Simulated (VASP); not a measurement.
# Li2S (Fm-3m) in VASP: notebook

Runs on Li2S. Level: PBEsol. Tasks: single point.

All numbers are computed with VASP 6.6.1; they aren't measurements. Logs are shortened: lines on timing, memory, paths and dates and some standing lists are left out, and cuts for length are marked.

## (1) The cell of the first run

The structure is cubic, space group Fm-3m (No. 225). Conventional cell: a = 5.689 Å, b = 5.689 Å, c = 5.689 Å, α = 90.00°, β = 90.00°, γ = 90.00°. Within 3.3 Å of S (site symmetry m-3m) lie 8 Li at 2.46 Å. Within 3.3 Å of Li (site symmetry -43m) lie 4 S at 2.46 Å and 6 Li at 2.84 Å.

## (2) Single point, PBEsol

Input file INCAR:

```
ALGO     = Normal         # electronic algorithm
EDIFF    = 1E-6           # SCF threshold, eV
ENCUT    = 750            # plane-wave cutoff, eV
GGA      = PS             # functional
GGA_COMPAT= False        
ISIF     = 2              # what is computed and relaxed
ISMEAR   = -1             # smearing method
LASPH    = True           # aspherical terms in the spheres
LCHARG   = False          # write CHGCAR
LREAL    = False          # projectors in reciprocal space
LWAVE    = False          # write WAVECAR
NBANDS   = 13             # bands
NELM     = 120            # most SCF steps
PREC     = Accurate       # precision mode
SIGMA    = 0.05           # smearing width, eV
```

Input file KPOINTS:

```
k-points
0
Gamma
  8 8 8
```

Input file POSCAR:

```
Li2S
1.0
    0.0000000000      2.8445000000      2.8445000000
    2.8445000000      0.0000000000      2.8445000000
    2.8445000000      2.8445000000      0.0000000000
S Li
1 2
Direct
    0.0000000000      0.0000000000      0.0000000000
    0.7500000000      0.7500000000      0.7500000000
    0.2500000000      0.2500000000      0.2500000000
```

Potentials or basis: VASP PAW PBE potentials, release 64 (S, Li_sv).

On the command line:

```
$ cat potpaw_PBE.64/S/POTCAR potpaw_PBE.64/Li_sv/POTCAR > POTCAR
$ mpirun -np 1 vasp_std > vasp.out
```

OUTCAR:

```text
EDIFF = 1E-6
   ENCUT = 750
   GGA = PS
   ISIF = 2
   ISMEAR = -1
   LASPH = True
   LREAL = False
   NELM = 120
   PREC = Accurate

 ion  position               nearest neighbor table
   1  0.000  0.000  0.000-   2 2.46   2 2.46   2 2.46   2 2.46   3 2.46   3 2.46   3 2.46   3 2.46

   2  0.750  0.750  0.750-   1 2.46   1 2.46   1 2.46   1 2.46
   3  0.250  0.250  0.250-   1 2.46   1 2.46   1 2.46   1 2.46

  LATTYP: Found a face centered cubic cell.
 ALAT       =     5.6890000000

  Lattice vectors:

 A1 = (   0.0000000000,   2.8445000000,   2.8445000000)
 A2 = (   2.8445000000,   0.0000000000,   2.8445000000)
 A3 = (   2.8445000000,   2.8445000000,   0.0000000000)

Analysis of symmetry for initial positions (statically):
[... 5 lines left out ...]
 face centered cubic supercell.

 Subroutine GETGRP returns: Found 48 space group operations
 (whereof 48 operations were pure point group operations)
 out of a pool of 48 trial point group operations.

The static configuration has the point symmetry O_h .

Analysis of symmetry for dynamics (positions and initial velocities):
[... 5 lines left out ...]
 face centered cubic supercell.

 Subroutine GETGRP returns: Found 48 space group operations
 (whereof 48 operations were pure point group operations)
 out of a pool of 48 trial point group operations.

The dynamic configuration has the point symmetry O_h .

 Subroutine INISYM returns: Found 48 space group operations
 (whereof 48 operations are pure point group operations),
 and found     1 'primitive' translations

----------------------------------------------------------------------------------------

                                     Primitive cell

  volume of cell :      46.0307

  direct lattice vectors                    reciprocal lattice vectors
     0.000000000  2.844500000  2.844500000    -0.175777817  0.175777817  0.175777817
     2.844500000  0.000000000  2.844500000     0.175777817 -0.175777817  0.175777817
     2.844500000  2.844500000  0.000000000     0.175777817  0.175777817 -0.175777817

  length of vectors
     4.022730478  4.022730478  4.022730478     0.304456110  0.304456110  0.304456110

  position of ions in fractional coordinates (direct lattice)
     0.000000000  0.000000000  0.000000000
     0.750000000  0.750000000  0.750000000
     0.250000000  0.250000000  0.250000000

  ion indices of the primitive-cell ions
   primitive index   ion index
                 1           1
                 2           2
                 3           3

----------------------------------------------------------------------------------------

[... 73 lines left out ...]
   IBRION =     -1    ionic relax: 0-MD 1-quasi-New 2-CG
   NFREE  =      0    steps in history (QN), initial steepest desc. (CG)
   ISIF   =      2    stress and relaxation
   ISYM   =      2    0-nonsym 1-usesym 2-fastsym
   POTIM  = 0.5000    time-step for ionic-motion
   TEBEG  =    0.0;   TEEND  =   0.0 temperature during run
   PSTRESS=    0.0 pullay stress
   NELECT =      12.0000    total number of electrons
   NUPDOWN=      -1.0000    fix difference up-down
   EMIN   =  10.00;   EMAX   =-10.00  energy-range for DOS
   EFERMI =   0.00;   METHOD = LEGACY
   ISMEAR =    -1;   SIGMA  =   0.05  broadening in eV -4-tet -1-fermi 0-gaus
   EFERMI_NEDOS =   21; number of points for ismear=-14 and -15
   IALGO  =     38    algorithm
   IMIX   =      4    mixing-type and parameters
     AMIX     =   0.40;   BMIX     =  1.00
     AMIX_MAG =   1.60;   BMIX_MAG =  1.00
  volume/ion in A,a.u.               =      15.34       103.54
  Fermi-wavevector in a.u.,A,eV,Ry     =   1.045810  1.976294 14.880934  1.093718
  Thomas-Fermi vector in A             =   2.180621
   LORBIT       =      0    0 simple, 1 ext, 2 COOP (PROOUT), +10 PAW based schemes
   GGA     = PS    functional components
   LHFCALC =     F    Hartree Fock is set to
   AEXX    =    0.0000 exact exchange contribution
   IVDW    =     0    specifies the selected vdW correction
   LEPSILON=     F    determine dielectric tensor
   LRPA    =     F    only Hartree local field effects (RPA)
 non-spin polarized calculation
  energy-cutoff  :      750.00
  volume of cell :       46.03
 maximum number of plane-waves:      2180
   NGX = 17   NGY = 17   NGZ = 17

 number of electron      11.9999998 magnetization

 Free energy of the ion-electron system (eV)
  ---------------------------------------------------
  ext. energy  EPLUGINS =         0.00000000
  ---------------------------------------------------
  free energy    TOTEN  =       -12.37540087 eV

  energy without entropy =      -12.37540087  energy(sigma->0) =      -12.37540087

 E-fermi :   2.5230     XC(G=0):  -8.6579

 val. band max:        1.4411892844   @ k =   0.0000   0.0000   0.0000
 cond. band min:       4.6583622601   @ k =   0.5000   0.5000   0.0000
 fundamental gap:      3.2171729757
 Fermi energy:         2.5229835534

 k-point     1 :       0.0000    0.0000    0.0000
  band No.  band energies     occupation
      1     -42.0401      2.00000
      2     -41.9936      2.00000
      3      -9.5919      2.00000
      4       1.4412      2.00000
      5       1.4412      2.00000
      6       1.4412      2.00000
      7       5.5654      0.00000
      8       7.5932      0.00000
      9       7.5932      0.00000
     10       7.5932      0.00000
     11      12.5864      0.00000
     12      12.5864      0.00000
     13      13.7352      0.00000
[... 354 lines left out ...]
  band No.  band energies     occupation
      1     -42.0158      2.00000
      2     -42.0158      2.00000
      3      -9.0793      2.00000
      4      -1.1980      2.00000
      5       0.1708      2.00000
      6       0.5152      2.00000
      7       7.1759      0.00000
      8       7.9951      0.00000
      9       9.7262      0.00000
     10      10.3627      0.00000
     11      11.7298      0.00000
     12      13.0241      0.00000
     13      14.8343      0.00000

 [... further k-points ...]
[... 5 lines left out ...]
  --------------------------------------------------------------------------------------
  -------------------------------------------------------------------------------------
  Total       -0.2287249     -0.2287249     -0.2287249      0.0000000      0.0000000      0.0000000
  in kB       -7.9611569     -7.9611569     -7.9611569      0.0000000      0.0000000      0.0000000
  external PRESSURE =      -7.9611569 kB  Pullay stress =       0.0000000 kB

 VOLUME and BASIS-vectors are now :
 -----------------------------------------------------------------------------
  energy-cutoff  :      750.00
  volume of cell :       46.03
      direct lattice vectors                 reciprocal lattice vectors
     0.000000000  2.844500000  2.844500000    -0.175777817  0.175777817  0.175777817
     2.844500000  0.000000000  2.844500000     0.175777817 -0.175777817  0.175777817
     2.844500000  2.844500000  0.000000000     0.175777817  0.175777817 -0.175777817

 POSITION                                       TOTAL-FORCE (eV/Angst)
 -----------------------------------------------------------------------------------
      0.00000      0.00000      0.00000        -0.000000     -0.000000      0.000000
      4.26675      4.26675      4.26675         0.000000      0.000000     -0.000000
      1.42225      1.42225      1.42225        -0.000000     -0.000000      0.000000
 -----------------------------------------------------------------------------------
    total drift:                                0.000000      0.000000      0.000000

  FREE ENERGIE OF THE ION-ELECTRON SYSTEM (eV)
  ---------------------------------------------------
  free  energy   TOTEN  =       -12.3754008726 eV

  energy  without entropy=      -12.3754008726  energy(sigma->0) =      -12.37540087
```

Run time: 12 s. Hardware: 1 thread of Intel Xeon 6975P-C (Granite Rapids), shared host; peak memory 0.19 GiB.

Results:

```yaml
Free_energy: -12.3754 eV
Pressure: -0.8 GPa
Band_gap_on_the_k_mesh: 3.22 eV, indirect (least direct gap 4.12 eV)
```

Caveat: the PAW data sets were made with another functional, which shifts forces and pressure a little.

## (3) Single point, PBEsol

Input file INCAR:

```
SYSTEM = Li2S
ALGO     = Normal         ! electronic algorithm
EDIFF    = 1E-6           ! SCF threshold, eV
ENCUT    = 750            ! plane-wave cutoff, eV
GGA      = PS             ! functional
GGA_COMPAT= .False.      
ISIF     = 2              ! what is computed and relaxed
ISMEAR   = -1             ! smearing method
LASPH    = .True.         ! aspherical terms in the spheres
LCHARG   = .False.        ! write CHGCAR
LREAL    = .False.        ! projectors in reciprocal space
LWAVE    = .False.        ! write WAVECAR
NBANDS   = 13             ! bands
NELM     = 120            ! most SCF steps
PREC     = Accurate       ! precision mode
SIGMA    = 0.05           ! smearing width, eV
```

Input file KPOINTS:

```
k-points
0
Gamma
  8 8 8
  0 0 0
```

POSCAR is that of step 2.

Potentials or basis: VASP PAW PBE potentials, release 64 (S, Li_sv).

On the command line:

```
$ cat potpaw_PBE.64/S/POTCAR potpaw_PBE.64/Li_sv/POTCAR > POTCAR
$ mpirun -np 1 vasp_std > vasp.out
```

OUTCAR:

```text
SYSTEM = Li2S
   EDIFF = 1E-6
   ENCUT = 750
   GGA = PS
   ISIF = 2
   ISMEAR = -1
   LASPH = .True.
   LREAL = .False.
   NELM = 120
   PREC = Accurate

 ion  position               nearest neighbor table
   1  0.000  0.000  0.000-   2 2.46   2 2.46   2 2.46   2 2.46   3 2.46   3 2.46   3 2.46   3 2.46

   2  0.750  0.750  0.750-   1 2.46   1 2.46   1 2.46   1 2.46
   3  0.250  0.250  0.250-   1 2.46   1 2.46   1 2.46   1 2.46

  LATTYP: Found a face centered cubic cell.
 ALAT       =     5.6890000000

  Lattice vectors:

 A1 = (   0.0000000000,   2.8445000000,   2.8445000000)
 A2 = (   2.8445000000,   0.0000000000,   2.8445000000)
 A3 = (   2.8445000000,   2.8445000000,   0.0000000000)

Analysis of symmetry for initial positions (statically):
[... 5 lines left out ...]
 face centered cubic supercell.

 Subroutine GETGRP returns: Found 48 space group operations
 (whereof 48 operations were pure point group operations)
 out of a pool of 48 trial point group operations.

The static configuration has the point symmetry O_h .

Analysis of symmetry for dynamics (positions and initial velocities):
[... 5 lines left out ...]
 face centered cubic supercell.

 Subroutine GETGRP returns: Found 48 space group operations
 (whereof 48 operations were pure point group operations)
 out of a pool of 48 trial point group operations.

The dynamic configuration has the point symmetry O_h .

 Subroutine INISYM returns: Found 48 space group operations
 (whereof 48 operations are pure point group operations),
 and found     1 'primitive' translations

----------------------------------------------------------------------------------------

                                     Primitive cell

  volume of cell :      46.0307

  direct lattice vectors                    reciprocal lattice vectors
     0.000000000  2.844500000  2.844500000    -0.175777817  0.175777817  0.175777817
     2.844500000  0.000000000  2.844500000     0.175777817 -0.175777817  0.175777817
     2.844500000  2.844500000  0.000000000     0.175777817  0.175777817 -0.175777817

  length of vectors
     4.022730478  4.022730478  4.022730478     0.304456110  0.304456110  0.304456110

  position of ions in fractional coordinates (direct lattice)
[... 106 lines left out ...]
   GGA     = PS    functional components
   LHFCALC =     F    Hartree Fock is set to
   AEXX    =    0.0000 exact exchange contribution
   IVDW    =     0    specifies the selected vdW correction
   LEPSILON=     F    determine dielectric tensor
   LRPA    =     F    only Hartree local field effects (RPA)
 non-spin polarized calculation
  energy-cutoff  :      750.00
  volume of cell :       46.03
 maximum number of plane-waves:      2180
   NGX = 17   NGY = 17   NGZ = 17

 number of electron      11.9999998 magnetization

 Free energy of the ion-electron system (eV)
  ---------------------------------------------------
  ext. energy  EPLUGINS =         0.00000000
  ---------------------------------------------------
  free energy    TOTEN  =       -12.37540087 eV

  energy without entropy =      -12.37540087  energy(sigma->0) =      -12.37540087

 E-fermi :   2.5230     XC(G=0):  -8.6579

 val. band max:        1.4411892844   @ k =   0.0000   0.0000   0.0000
 cond. band min:       4.6583622601   @ k =   0.5000   0.5000   0.0000
 fundamental gap:      3.2171729757
 Fermi energy:         2.5229835534

 k-point     1 :       0.0000    0.0000    0.0000
  band No.  band energies     occupation
      1     -42.0401      2.00000
      2     -41.9936      2.00000
      3      -9.5919      2.00000
      4       1.4412      2.00000
      5       1.4412      2.00000
      6       1.4412      2.00000
      7       5.5654      0.00000
      8       7.5932      0.00000
      9       7.5932      0.00000
     10       7.5932      0.00000
     11      12.5864      0.00000
     12      12.5864      0.00000
     13      13.7352      0.00000
[... 354 lines left out ...]
  band No.  band energies     occupation
      1     -42.0158      2.00000
      2     -42.0158      2.00000
      3      -9.0793      2.00000
      4      -1.1980      2.00000
      5       0.1708      2.00000
      6       0.5152      2.00000
      7       7.1759      0.00000
      8       7.9951      0.00000
      9       9.7262      0.00000
     10      10.3627      0.00000
     11      11.7298      0.00000
     12      13.0241      0.00000
     13      14.8343      0.00000

 [... further k-points ...]
[... 5 lines left out ...]
  --------------------------------------------------------------------------------------
  -------------------------------------------------------------------------------------
  Total       -0.2287249     -0.2287249     -0.2287249      0.0000000      0.0000000      0.0000000
  in kB       -7.9611569     -7.9611569     -7.9611569      0.0000000      0.0000000      0.0000000
  external PRESSURE =      -7.9611569 kB  Pullay stress =       0.0000000 kB

 VOLUME and BASIS-vectors are now :
 -----------------------------------------------------------------------------
  energy-cutoff  :      750.00
  volume of cell :       46.03
      direct lattice vectors                 reciprocal lattice vectors
     0.000000000  2.844500000  2.844500000    -0.175777817  0.175777817  0.175777817
     2.844500000  0.000000000  2.844500000     0.175777817 -0.175777817  0.175777817
     2.844500000  2.844500000  0.000000000     0.175777817  0.175777817 -0.175777817

 POSITION                                       TOTAL-FORCE (eV/Angst)
 -----------------------------------------------------------------------------------
      0.00000      0.00000      0.00000        -0.000000     -0.000000      0.000000
      4.26675      4.26675      4.26675         0.000000      0.000000     -0.000000
      1.42225      1.42225      1.42225        -0.000000     -0.000000      0.000000
 -----------------------------------------------------------------------------------
    total drift:                                0.000000      0.000000      0.000000

  FREE ENERGIE OF THE ION-ELECTRON SYSTEM (eV)
  ---------------------------------------------------
  free  energy   TOTEN  =       -12.3754008726 eV

  energy  without entropy=      -12.3754008726  energy(sigma->0) =      -12.37540087
```

stdout:

```text
POSCAR found type information on POSCAR S Li
 POSCAR found :  2 types and       3 ions
 scaLAPACK will be used
 -----------------------------------------------------------------------------
|                                                                             |
|                                                                             |
|     You enforced a specific xc type in the INCAR file but a different       |
|     I HOPE YOU KNOW WHAT YOU ARE DOING!                                     |
|                                                                             |
 -----------------------------------------------------------------------------

 LDA part: xc-table for (Slater+PW92), standard interpolation
 POSCAR, INCAR and KPOINTS ok, starting setup
 FFT: planning ... GRIDC
 FFT: planning ... GRID_SOFT
 FFT: planning ... GRID
 WAVECAR not read
 entering main loop
```

Run time: 11 s. Hardware: 1 thread of Intel Xeon 6975P-C (Granite Rapids), shared host; peak memory 0.2 GiB.

What came out:

| Quantity | Value |
| --- | --- |
| Free energy | -12.3754 eV |
| Pressure | -0.8 GPa |
| Band gap on the k mesh | 3.22 eV, indirect (least direct gap 4.12 eV) |

Caveat: the PAW data sets were made with another functional, which shifts forces and pressure a little.
